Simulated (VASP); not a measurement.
# CmSb (Fm-3m) in VASP: single point with PBEsol

Aim: the single point of CmSb with PBEsol.

All numbers are computed with VASP 6.6.1; they aren't measurements. Logs are shortened: lines on timing, memory, paths and dates and some standing lists are left out, and cuts for length are marked.

## Step 1: The cell of the first run

Symmetry: Fm-3m, No. 225, cubic system. Conventional cell: a = 6.199 Å, b = 6.199 Å, c = 6.199 Å, α = 90.00°, β = 90.00°, γ = 90.00°. Cm (site symmetry m-3m) has 6 Sb at 3.10 Å within 4.1 Å. Sb (site symmetry m-3m) has 6 Cm at 3.10 Å within 4.1 Å.

## Step 2: Single point, PBEsol, collinear spin

Input file POSCAR:

```
CmSb
1.0
    0.0000000000      3.0996797825      3.0996797825
    3.0996797825      0.0000000000      3.0996797825
    3.0996797825      3.0996797825      0.0000000000
Cm Sb
1 1
Direct
    0.5000000000      0.5000000000      0.5000000000
    0.0000000000      0.0000000000      0.0000000000
```

Input file INCAR.step1:

```
SYSTEM = CmSb
PREC = Accurate
ENCUT = 520
EDIFF = 1E-7
ISMEAR = 0
SIGMA = 0.05
LREAL = .False.
LASPH = .True.
NELM = 150
ALGO = Normal
ISIF = 2
LWAVE = .False.
LCHARG = .True.
ISPIN = 2
MAGMOM = 7.42 0
LMAXMIX = 6
GGA = PS
NBANDS = 22
```

Input file KPOINTS.step1:

```
Automatic mesh
0
Gamma
  8 8 8
  0 0 0
```

Input file INCAR.step2:

```
SYSTEM = CmSb
PREC = Accurate
ENCUT = 520
EDIFF = 1E-7
ISMEAR = -5
SIGMA = 0.05
LREAL = .False.
LASPH = .True.
NELM = 150
ALGO = Normal
ISIF = 2
LWAVE = .False.
LCHARG = .False.
ISPIN = 2
MAGMOM = 7.42 0
LORBIT = 10
LMAXMIX = 6
GGA = PS
NEDOS = 1001
ICHARG = 11
```

Input file KPOINTS.step2:

```
Automatic mesh
0
Gamma
  12 12 12
  0 0 0
```

Potentials or basis: VASP PAW PBE potentials, release 64 (Cm, Sb).

Command:

```console
$ cat potpaw_PBE.64/Cm/POTCAR potpaw_PBE.64/Sb/POTCAR > POTCAR
$ cp INCAR.step1 INCAR
$ cp KPOINTS.step1 KPOINTS
$ mpirun -np 1 vasp_std > vasp.out
$ cp INCAR.step2 INCAR
$ cp KPOINTS.step2 KPOINTS
$ mpirun -np 1 vasp_std > vasp.out
```

OUTCAR:

```text
SYSTEM = CmSb
   PREC = Accurate
   ENCUT = 520
   EDIFF = 1E-7
   ISMEAR = -5
   LREAL = .False.
   LASPH = .True.
   NELM = 150
   ISIF = 2
   ISPIN = 2
   LORBIT = 10
   GGA = PS
   ICHARG = 11

 ion  position               nearest neighbor table
   1  0.500  0.500  0.500-   2 3.10   2 3.10   2 3.10   2 3.10   2 3.10   2 3.10
   2  0.000  0.000  0.000-   1 3.10   1 3.10   1 3.10   1 3.10   1 3.10   1 3.10

  LATTYP: Found a face centered cubic cell.
 ALAT       =     6.1993595650

  Lattice vectors:

 A1 = (   0.0000000000,   3.0996797825,   3.0996797825)
 A2 = (   3.0996797825,   0.0000000000,   3.0996797825)
 A3 = (   3.0996797825,   3.0996797825,   0.0000000000)

Analysis of symmetry for initial positions (statically):
=====================================================================
 Subroutine PRICEL returns:
 Original cell was already a primitive cell.

 Routine SETGRP: Setting up the symmetry group for a
 face centered cubic supercell.

 Subroutine GETGRP returns: Found 48 space group operations
 (whereof 48 operations were pure point group operations)
 out of a pool of 48 trial point group operations.

The static configuration has the point symmetry O_h .

Analysis of symmetry for dynamics (positions and initial velocities):
=====================================================================
 Subroutine PRICEL returns:
 Original cell was already a primitive cell.

 Routine SETGRP: Setting up the symmetry group for a
 face centered cubic supercell.

 Subroutine GETGRP returns: Found 48 space group operations
 (whereof 48 operations were pure point group operations)
 out of a pool of 48 trial point group operations.

The dynamic configuration has the point symmetry O_h .

Analysis of structural, dynamic, and magnetic symmetry:
=====================================================================
 Subroutine PRICEL returns:
 Original cell was already a primitive cell.

 Routine SETGRP: Setting up the symmetry group for a
 face centered cubic supercell.

 Subroutine GETGRP returns: Found 48 space group operations
 (whereof 48 operations were pure point group operations)
 out of a pool of 48 trial point group operations.

The overall configuration has the point symmetry O_h .

 Subroutine INISYM returns: Found 48 space group operations
 (whereof 48 operations are pure point group operations),
[... 118 lines left out ...]
     AMIX_MAG =   1.60;   BMIX_MAG =  1.00
  volume/ion in A,a.u.               =      29.78       200.98
  Fermi-wavevector in a.u.,A,eV,Ry     =   1.192131  2.252801 19.336275  1.421176
  Thomas-Fermi vector in A             =   2.328176
   LORBIT       =     10    0 simple, 1 ext, 2 COOP (PROOUT), +10 PAW based schemes
   GGA     = PS    functional components
   LHFCALC =     F    Hartree Fock is set to
   AEXX    =    0.0000 exact exchange contribution
   IVDW    =     0    specifies the selected vdW correction
   LEPSILON=     F    determine dielectric tensor
   LRPA    =     F    only Hartree local field effects (RPA)
 spin polarized calculation
 Fermi weights with tetrahedron method with Bloechl corrections
  energy-cutoff  :      520.00
  volume of cell :       59.56
 maximum number of plane-waves:      1639
 NGX is ok and might be reduce to    36

 number of electron      23.0000000 magnetization       6.9648356

 Free energy of the ion-electron system (eV)
  ---------------------------------------------------
  ext. energy  EPLUGINS =         0.00000000
  ---------------------------------------------------
  free energy    TOTEN  =       -24.56292957 eV

  energy without entropy =      -24.56292957  energy(sigma->0) =      -24.56292957

 E-fermi :   8.1415     XC(G=0): -10.4349

 val. band max:        8.2028208607   @ k =   0.0833   0.0000   0.0000
 cond. band min:       7.9498352322   @ k =   0.2500   0.2500   0.0000
 fundamental gap:     -0.2529856286
 Fermi energy:         8.1414561852

 spin component 1

 k-point     1 :       0.0000    0.0000    0.0000
  band No.  band energies     occupation
      1     -43.9494      1.00000
      2     -13.7180      1.00000
      3     -13.7180      1.00000
      4     -13.7180      1.00000
      5      -2.0501      1.00000
      6       5.0561      1.00000
[... 517 lines left out ...]
     18      11.0505      0.00000
     19      13.1091      0.00000

 [... further k-points ...]

 spin component 2

 k-point     1 :       0.0000    0.0000    0.0000
  band No.  band energies     occupation
      1     -40.3091      1.00000
      2     -11.0609      1.00000
      3     -11.0609      1.00000
      4     -11.0609      1.00000
      5      -1.9455      1.00000
      6       7.6517      1.00000
[... 517 lines left out ...]
     18      12.2713      0.00000
     19      13.9884      0.00000

 [... further k-points ...]

------------------------ aborting loop because EDIFF is reached ----------------------------------------

  FORCE on cell =-STRESS in cart. coord.  units (eV):
  Direction    XX          YY          ZZ          XY          YZ          ZX
  --------------------------------------------------------------------------------------
  -------------------------------------------------------------------------------------
  Total       -0.1581138     -0.1581138     -0.1581138      0.0000000     -0.0000000     -0.0000000
  in kB       -4.2530433     -4.2530433     -4.2530433      0.0000000     -0.0000000     -0.0000000
  external PRESSURE =      -4.2530433 kB  Pullay stress =       0.0000000 kB

 VOLUME and BASIS-vectors are now :
 -----------------------------------------------------------------------------
  energy-cutoff  :      520.00
  volume of cell :       59.56
      direct lattice vectors                 reciprocal lattice vectors
     0.000000000  3.099679782  3.099679782    -0.161306985  0.161306985  0.161306985
     3.099679782  0.000000000  3.099679782     0.161306985 -0.161306985  0.161306985
     3.099679782  3.099679782  0.000000000     0.161306985  0.161306985 -0.161306985

 POSITION                                       TOTAL-FORCE (eV/Angst)
 -----------------------------------------------------------------------------------
      3.09968      3.09968      3.09968        -0.000000      0.000000      0.000000
      0.00000      0.00000      0.00000         0.000000     -0.000000     -0.000000
 -----------------------------------------------------------------------------------
    total drift:                                0.000000      0.000000      0.000000

  FREE ENERGIE OF THE ION-ELECTRON SYSTEM (eV)
  ---------------------------------------------------
  free  energy   TOTEN  =       -24.5629295719 eV

  energy  without entropy=      -24.5629295719  energy(sigma->0) =      -24.56292957

 total charge

# of ion       s       p       d       f       tot
--------------------------------------------------
    1        2.158   6.221   0.748   6.993  16.120
    2        1.123   1.438   0.019   0.000   2.579
--------------------------------------------------
tot          3.281   7.659   0.767   6.993  18.699

 magnetization (x)

# of ion       s       p       d       f       tot
--------------------------------------------------
    1        0.020  -0.106   0.161   6.657   6.732
    2       -0.012  -0.074   0.008   0.000  -0.079
--------------------------------------------------
tot          0.008  -0.180   0.169   6.657   6.654
```

It took 4 min on 1 thread of AMD EPYC 9R45 (Zen 5), shared host; peak memory 0.32 GiB.

What came out:

* Net moment: 6.96 μB per cell
* Site moments: Cm +6.73; Sb -0.08 μB
* Valence electrons inside the program's atomic spheres: Cm 16.12; Sb 2.58

Caveat: the magnetic or orbital state may not be the lowest; the PAW data sets were made with another functional, which shifts forces and pressure a little; spin-orbit coupling is left out, which moves the levels of the heavy elements.
